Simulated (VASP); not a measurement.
**InO: single point with PBE**

InO, a slab with vacuum:

```
CELL_PARAMETERS angstrom
3.45361 0.00000 0.00000
-1.72681 2.99092 0.00000
0.00000 0.00000 15.87710
ATOMIC_POSITIONS crystal
In 0.67466 0.33223 0.41028
In 0.66163 0.33059 0.59107
O 0.99918 0.00119 0.35868
O 0.98731 0.99571 0.63889
```

This cell differs from its parent crystal: atoms moved at random.

```
Program             : VASP 6.6.1
Task                : single point
Functional          : PBE
Potentials or basis : VASP PAW PBE potentials, release 64 (In_d, O)
Cutoff              : 520 eV
k mesh              : 9 × 9 × 2
Occupations         : fermi-dirac, width 0.05 eV
Spin                : no spin polarisation
```

The largest force is 0.333 eV/Å and the band gap on the k mesh is 0.33 eV (least direct gap 1.09 eV).

Forces in eV/Å, atoms in the order of the input:
```
In  -0.278  0.066 -0.140
In  -0.210 -0.030 -0.256
O    0.264 -0.072  0.191
O    0.224  0.035  0.206
```

Levels at points of the mesh, in eV from the valence-band top:
| k point | band 16 | band 17 | band 18 | band 19 | band 20 | band 21 | band 22 | band 23 |
| --- | --- | --- | --- | --- | --- | --- | --- | --- |
| (0.00, 0.00, 0.00) | -1.80 | -1.66 | -1.58 | -0.76 | 0.33 | 3.24 | 6.06 | 6.21 |
| (0.00, 0.00, 0.50) | -1.80 | -1.66 | -1.58 | -0.76 | 0.33 | 3.24 | 5.88 | 6.60 |

It took 8 min on 1 thread of Intel(R) Xeon(R) Platinum 8259CL CPU @ 2.50GHz (Skylake/Cascade Lake) (shared host), peak memory 0.48 GiB.

Caveat: the cell differs from its parent crystal (atoms moved at random); spin-orbit coupling is left out, which moves the levels of the heavy elements.
